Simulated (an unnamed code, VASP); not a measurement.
# Two plane-wave programs on Mg2Se

```
CELL_PARAMETERS angstrom
3.82873 0.00000 0.00000
0.00000 3.82873 0.00000
0.00000 0.00000 11.21000
ATOMIC_POSITIONS crystal
Mg 0.00000 0.50000 0.34538
Mg 0.00000 0.50000 0.84538
Mg 0.50000 0.00000 0.15462
Mg 0.50000 0.00000 0.65462
Se 0.00000 0.00000 0.00000
Se 0.50000 0.50000 0.50000
```

Alike in both runs: functional PBE; k mesh 4 × 4 × 4; occupations gaussian, width 0.1 eV; no spin polarisation.

The unnamed code relaxed the structure, and its values are those at the end. VASP's run is a single point on that final structure, the one shown.

|  | VASP | unnamed code |
| --- | --- | --- |
| version | VASP 6.6.1 | unnamed code |
| potentials or method | VASP PAW PBE potentials, release 64 (Mg, Se) | scalar-relativistic, plane waves, PAW |
| plane-wave cutoff (eV) | 520 | 420 |
| valence electrons in the cell | 20 | 72 |

|  | VASP | unnamed code | unnamed code less VASP |
| --- | --- | --- | --- |
| gap on the k mesh at the Fermi level (eV) | none | none | - |
| pressure (GPa) | 0.1 | 0.1 | +0.06 |

A gap of «none» marks a metal or a gap that the smearing closes. VASP's potentials hold 20 valence electrons a cell and the unnamed code's 72, so a difference there can come from the potentials and not from the codes.

The k mesh is coarse, so the values compare programs but aren't converged.

Cost of the runs:

- unnamed code: 213 s of wall time on 1 thread of an Arm Neoverse V1, started by `dft run input.yaml --threads 1 --pin off --max-ram 2560MiB --backend cpu --events-out ev --progress --plain --runs-dir out`.

Each time is that of a single run on a host shared with other jobs, which can slow it. The unnamed code's time covers its whole relaxation, of 25 steps. The unnamed code was a development build. These times show the scale of the cost.
